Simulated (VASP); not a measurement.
# Al3Cu (P4/mmm) in VASP: notebook

Runs on Al3Cu. Level: r2SCAN. Tasks: single point.

Program: VASP 6.6.1. These are calculated values, not measurements. Logs are shortened: lines on timing, memory, paths and dates and some standing lists are left out, and cuts for length are marked.

## (1) The cell of the first run

Symmetry: P4/mmm, No. 123, tetragonal system. The conventional cell has a = 2.778 Å, b = 2.778 Å, c = 7.513 Å, α = 90.00°, β = 90.00°, γ = 90.00°. Within 4.0 Å of Al (site symmetry 4/mmm) lie 16 Al at 2.78 to 3.93 Å and 2 Cu at 3.76 Å. Al (site symmetry 4mm) has 4 Cu at 2.60 Å and 9 Al at 2.78 to 3.40 Å within 3.4 Å. Within 3.4 Å of Cu (site symmetry 4/mmm) lie 8 Al at 2.60 Å and 4 Cu at 2.78 Å.

## (2) Single point, r2SCAN

Contents of POSCAR:

```
Al3Cu
1.0
    2.7784054294      0.0000000000      0.0000000000
    0.0000000000      2.7784054294      0.0000000000
    0.0000000000      0.0000000000      7.5134034100
Al Cu
3 1
Direct
    0.0000000000      0.0000000000      0.5000000000
    0.5000000000      0.5000000000      0.2261155100
    0.5000000000      0.5000000000      0.7738844900
    0.0000000000      0.0000000000      0.0000000000
```

Contents of INCAR.step1:

```
  PREC = Accurate
  ENCUT = 520
  ISMEAR = -5
  SIGMA = 0.1
  LREAL = False
  LASPH = True
  NELM = 80
  NBANDS = 18
  GGA = PE
  ALGO = Normal
  EDIFF = 1E-4
  LWAVE = True
  LCHARG = False
```

Contents of INCAR.step2:

```
  PREC = Accurate
  ENCUT = 520
  EDIFF = 1E-7
  ISMEAR = -5
  SIGMA = 0.1
  LREAL = False
  LASPH = True
  NELM = 80
  ALGO = Normal
  ISIF = 2
  LWAVE = False
  LCHARG = False
  METAGGA = R2SCAN
  LMIXTAU = True
  NBANDS = 18
  ISTART = 1
```

Contents of KPOINTS:

```
Automatic mesh
0
Gamma
  16 16 6
```

Potentials or basis: VASP PAW PBE potentials, release 64 (Al, Cu).

Command:

```console
cat potpaw_PBE.64/Al/POTCAR potpaw_PBE.64/Cu/POTCAR > POTCAR
cp INCAR.step1 INCAR
mpirun -np 1 vasp_std > vasp.out
cp INCAR.step2 INCAR
mpirun -np 1 vasp_std > vasp.out
```

OUTCAR:

```text
PREC = Accurate
   ENCUT = 520
   EDIFF = 1E-7
   ISMEAR = -5
   LREAL = False
   LASPH = True
   NELM = 80
   ISIF = 2
   METAGGA = R2SCAN
   ISTART = 1

 ion  position               nearest neighbor table
   1  0.000  0.000  0.500-   2 2.85   3 2.85   2 2.85   3 2.85   2 2.85   3 2.85   2 2.85   3 2.85

   2  0.500  0.500  0.226-   4 2.60   4 2.60   4 2.60   4 2.60   1 2.85   1 2.85   1 2.85   1 2.85

   3  0.500  0.500  0.774-   4 2.60   4 2.60   4 2.60   4 2.60   1 2.85   1 2.85   1 2.85   1 2.85

   4  0.000  0.000  0.000-   2 2.60   3 2.60   2 2.60   3 2.60   2 2.60   3 2.60   2 2.60   3 2.60

  LATTYP: Found a simple tetragonal cell.
 ALAT       =     2.7784054294
 C/A-ratio  =     2.7042141980

  Lattice vectors:

 A1 = (   2.7784054294,   0.0000000000,   0.0000000000)
 A2 = (   0.0000000000,   2.7784054294,   0.0000000000)
 A3 = (   0.0000000000,   0.0000000000,   7.5134034100)

Analysis of symmetry for initial positions (statically):
=====================================================================
 Subroutine PRICEL returns:
 Original cell was already a primitive cell.

 Routine SETGRP: Setting up the symmetry group for a
 simple tetragonal supercell.

 Subroutine GETGRP returns: Found 16 space group operations
 (whereof 16 operations were pure point group operations)
 out of a pool of 16 trial point group operations.

The static configuration has the point symmetry D_4h.

Analysis of symmetry for dynamics (positions and initial velocities):
=====================================================================
 Subroutine PRICEL returns:
 Original cell was already a primitive cell.

 Routine SETGRP: Setting up the symmetry group for a
 simple tetragonal supercell.

 Subroutine GETGRP returns: Found 16 space group operations
 (whereof 16 operations were pure point group operations)
 out of a pool of 16 trial point group operations.

The dynamic configuration has the point symmetry D_4h.

 Subroutine INISYM returns: Found 16 space group operations
 (whereof 16 operations are pure point group operations),
 and found     1 'primitive' translations

----------------------------------------------------------------------------------------

                                     Primitive cell

  volume of cell :      58.0000

[... 93 lines left out ...]
   NELM   =     80;   NELMIN=  2; NELMDL=  0     # of ELM steps
   EDIFF  = 0.1E-06   stopping-criterion for ELM
   LREAL  =      F    real-space projection
   EDIFFG = 0.1E-05   stopping-criterion for IOM
   NSW    =      0    number of steps for IOM
   IBRION =     -1    ionic relax: 0-MD 1-quasi-New 2-CG
   NFREE  =      0    steps in history (QN), initial steepest desc. (CG)
   ISIF   =      2    stress and relaxation
   ISYM   =      2    0-nonsym 1-usesym 2-fastsym
   POTIM  = 0.5000    time-step for ionic-motion
   TEBEG  =    0.0;   TEEND  =   0.0 temperature during run
   PSTRESS=    0.0 pullay stress
   NELECT =      20.0000    total number of electrons
   NUPDOWN=      -1.0000    fix difference up-down
   EMIN   =  10.00;   EMAX   =-10.00  energy-range for DOS
   EFERMI =   0.00;   METHOD = LEGACY
   ISMEAR =    -5;   SIGMA  =   0.10  broadening in eV -4-tet -1-fermi 0-gaus
   EFERMI_NEDOS =   21; number of points for ismear=-14 and -15
   IALGO  =     38    algorithm
   IMIX   =      4    mixing-type and parameters
     AMIX     =   0.40;   BMIX     =  1.00
     AMIX_MAG =   1.60;   BMIX_MAG =  1.00
  volume/ion in A,a.u.               =      14.50        97.85
  Fermi-wavevector in a.u.,A,eV,Ry     =   1.148001  2.169407 17.931197  1.317906
  Thomas-Fermi vector in A             =   2.284678
   LORBIT       =      0    0 simple, 1 ext, 2 COOP (PROOUT), +10 PAW based schemes
   METAGGA = R2SCAN    functional components
   LHFCALC =     F    Hartree Fock is set to
   AEXX    =    0.0000 exact exchange contribution
   IVDW    =     0    specifies the selected vdW correction
   LEPSILON=     F    determine dielectric tensor
   LRPA    =     F    only Hartree local field effects (RPA)
 non-spin polarized calculation
 Fermi weights with tetrahedron method with Bloechl corrections
  energy-cutoff  :      520.00
  volume of cell :       58.00
 maximum number of plane-waves:      1580
 NGX is ok and might be reduce to    24

 number of electron      20.0000014 magnetization

 Free energy of the ion-electron system (eV)
  ---------------------------------------------------
  ext. energy  EPLUGINS =         0.00000000
  ---------------------------------------------------
  free energy    TOTEN  =       -31.40951782 eV

  energy without entropy =      -31.40951782  energy(sigma->0) =      -31.40951782

 E-fermi :   8.5642     XC(G=0): -11.7269

 val. band max:        8.7496906288   @ k =   0.4375   0.3125   0.5000
 cond. band min:       8.4851705351   @ k =   0.3125   0.3125   0.5000
 fundamental gap:     -0.2645200937
 Fermi energy:         8.5641848170

 k-point     1 :       0.0000    0.0000    0.0000
  band No.  band energies     occupation
      1      -3.3924      2.00000
      2      -0.8078      2.00000
      3      -0.4013      2.00000
      4       3.9012      2.00000
      5       3.9842      2.00000
      6       4.8266      2.00000
[... 481 lines left out ...]
      5       4.0021      2.00000
      6       4.0205      2.00000
[... 10 lines left out ...]
     17      16.8274      0.00000
     18      18.7617      0.00000

 [... further k-points ...]

------------------------ aborting loop because EDIFF is reached ----------------------------------------

  FORCE on cell =-STRESS in cart. coord.  units (eV):
  Direction    XX          YY          ZZ          XY          YZ          ZX
  --------------------------------------------------------------------------------------
  -------------------------------------------------------------------------------------
  Total       -0.1437726     -0.1437726      0.5601393      0.0000000     -0.0000000      0.0000000
  in kB       -3.9715388     -3.9715388     15.4731494      0.0000000     -0.0000000      0.0000000
  external PRESSURE =       2.5100239 kB  Pullay stress =       0.0000000 kB

 VOLUME and BASIS-vectors are now :
 -----------------------------------------------------------------------------
  energy-cutoff  :      520.00
  volume of cell :       58.00
      direct lattice vectors                 reciprocal lattice vectors
     2.778405429  0.000000000  0.000000000     0.359918675  0.000000000  0.000000000
     0.000000000  2.778405429  0.000000000     0.000000000  0.359918675  0.000000000
     0.000000000  0.000000000  7.513403410     0.000000000  0.000000000  0.133095476

 POSITION                                       TOTAL-FORCE (eV/Angst)
 -----------------------------------------------------------------------------------
      0.00000      0.00000      3.75670         0.000000      0.000000      0.000000
      1.38920      1.38920      1.69890        -0.000000     -0.000000     -0.116127
      1.38920      1.38920      5.81451         0.000000      0.000000      0.116127
      0.00000      0.00000      0.00000         0.000000      0.000000      0.000000
 -----------------------------------------------------------------------------------
    total drift:                                0.000000      0.000000     -0.000000

  FREE ENERGIE OF THE ION-ELECTRON SYSTEM (eV)
  ---------------------------------------------------
  free  energy   TOTEN  =       -31.4095178193 eV

  energy  without entropy=      -31.4095178193  energy(sigma->0) =      -31.40951782
```

OUTCAR.step1:

```text
PREC = Accurate
   ENCUT = 520
   ISMEAR = -5
   LREAL = False
   LASPH = True
   NELM = 80
[... 738 lines left out ...]
      1.38920      1.38920      1.69890        -0.000000      0.000000     -0.048370
      1.38920      1.38920      5.81451         0.000000     -0.000000      0.048370
      0.00000      0.00000      0.00000        -0.000000     -0.000000      0.000000
 -----------------------------------------------------------------------------------
    total drift:                                0.000000      0.000000      0.000000

  FREE ENERGIE OF THE ION-ELECTRON SYSTEM (eV)
  ---------------------------------------------------
  free  energy   TOTEN  =       -15.3021321195 eV

  energy  without entropy=      -15.3021321195  energy(sigma->0) =      -15.30213212
```

OSZICAR.step1:

```text
N       E                     dE             d eps       ncg     rms          rms(c)
DAV:   1     0.746003232822E+02    0.74600E+02   -0.82878E+03  6514   0.115E+03
DAV:   2    -0.137379196835E+02   -0.88338E+02   -0.81816E+02  6638   0.214E+02
DAV:   3    -0.180503469982E+02   -0.43124E+01   -0.41595E+01  8884   0.524E+01
DAV:   4    -0.181491660846E+02   -0.98819E-01   -0.98365E-01  9290   0.660E+00
DAV:   5    -0.181517383323E+02   -0.25722E-02   -0.25722E-02  9426   0.107E+00    0.179E+01
DAV:   6    -0.249152444156E+02   -0.67635E+01   -0.10645E+02  8264   0.281E+02    0.163E+01
DAV:   7    -0.161322904734E+02    0.87830E+01   -0.23651E+01  8950   0.847E+01    0.577E+00
DAV:   8    -0.152999689324E+02    0.83232E+00   -0.39542E+00  9366   0.557E+01    0.997E-01
DAV:   9    -0.153209854397E+02   -0.21017E-01   -0.26420E-01 10172   0.496E+00    0.103E+00
DAV:  10    -0.153025104691E+02    0.18475E-01   -0.53920E-02  8816   0.666E+00    0.183E-01
DAV:  11    -0.153024431241E+02    0.67345E-04   -0.23277E-03  8184   0.363E-01    0.141E-01
DAV:  12    -0.153021798860E+02    0.26324E-03   -0.43264E-04  7910   0.545E-01    0.715E-02
DAV:  13    -0.153021321195E+02    0.47766E-04   -0.23490E-04  5080   0.400E-01
   1 F= -.15302132E+02 E0= -.15302132E+02  d E =0.000000E+00
```

Wall time 6.9 min (1 thread of Intel Xeon Platinum 8375C at 2.90GHz (Ice Lake), shared host); peak memory 0.31 GiB.

What came out:

```yaml
Free_energy: -31.4095 eV
Pressure: 0.3 GPa
Largest_force: 0.116 eV/Å
Band_gap_on_the_k_mesh: zero (bands 10 and 11 overlap by 6.63 eV)
```

Forces in eV/Å, atoms in the order of the input:
```
Al   0.000  0.000  0.000
Al   0.000  0.000 -0.116
Al   0.000  0.000  0.116
Cu   0.000  0.000  0.000
```

Stress tensor (GPa, compression positive):
```
-0.40  0.00  0.00
 0.00 -0.40  0.00
 0.00  0.00  1.55
```

Caveat: the PAW data sets were made with another functional, which shifts forces and pressure a little; tetrahedron occupations give inexact forces and stress in metals.

## (3) Single point, r2SCAN

POSCAR is that of step 2.

Contents of INCAR.step1:

```
PREC = Accurate ; ENCUT = 520
ISMEAR = 0 ; SIGMA = 0.1
LREAL = F ; LASPH = T
NELM = 80 ; NBANDS = 18
GGA = PE ; ALGO = Normal
EDIFF = 1E-4 ; LWAVE = T
LCHARG = F
```

Contents of INCAR.step2:

```
PREC = Accurate ; ENCUT = 520
EDIFF = 1E-7 ; ISMEAR = 0
SIGMA = 0.1 ; LREAL = F
LASPH = T ; NELM = 80
ALGO = Normal ; ISIF = 2
LWAVE = F ; LCHARG = T
METAGGA = R2SCAN ; LMIXTAU = T
LELF = T ; LVHAR = T
NBANDS = 18 ; ISTART = 1
```

Contents of KPOINTS:

```
regular mesh
0
Gamma
  20 20 8
```

Potentials or basis: VASP PAW PBE potentials, release 64 (Al, Cu).

Command:

```console
cat potpaw_PBE.64/Al/POTCAR potpaw_PBE.64/Cu/POTCAR > POTCAR
cp INCAR.step1 INCAR
mpirun -np 1 vasp_std > vasp.out
cp INCAR.step2 INCAR
mpirun -np 1 vasp_std > vasp.out
```

It took 12 min on 1 thread of Intel Xeon Platinum 8375C at 2.90GHz (Ice Lake), shared host; peak memory 0.42 GiB.

The run converged. Its results:

- Free energy: -31.4112 eV
- Pressure: 0.3 GPa
- Largest force: 0.083 eV/Å
- Band gap on the k mesh: zero (bands 10 and 11 overlap by 6.59 eV)

Forces in eV/Å, atoms in the order of the input:
```
Al   0.000  0.000  0.000
Al   0.000  0.000 -0.083
Al   0.000  0.000  0.083
Cu   0.000  0.000  0.000
```

Stress tensor (GPa, compression positive):
```
-0.01  0.00  0.00
 0.00 -0.01  0.00
 0.00  0.00  0.94
```

Levels at points of the mesh, in eV from the Fermi level:
```
           k point  band 7  band 8  band 9  band 10  band 11  band 12  band 13  band 14
(0.00, 0.00, 0.00)   -3.73   -3.34   -1.83     0.78     6.53     7.04     7.04     8.28
(0.50, 0.00, 0.00)   -3.82   -3.79   -3.63    -2.44    -1.89     2.91     4.16     4.54
(0.50, 0.50, 0.00)   -2.79   -0.63   -0.41     0.17     0.17     0.45     0.45     0.61
(0.00, 0.00, 0.50)   -3.73   -3.66   -3.34     4.62     6.16     6.53     7.58     7.58
(0.50, 0.00, 0.50)   -3.82   -3.63   -2.76    -1.05    -0.91     0.13     1.02     9.34
(0.50, 0.50, 0.50)   -1.94   -1.91   -1.91    -0.67    -0.61     0.59     1.95     3.44
```

Caveat: the PAW data sets were made with another functional, which shifts forces and pressure a little.
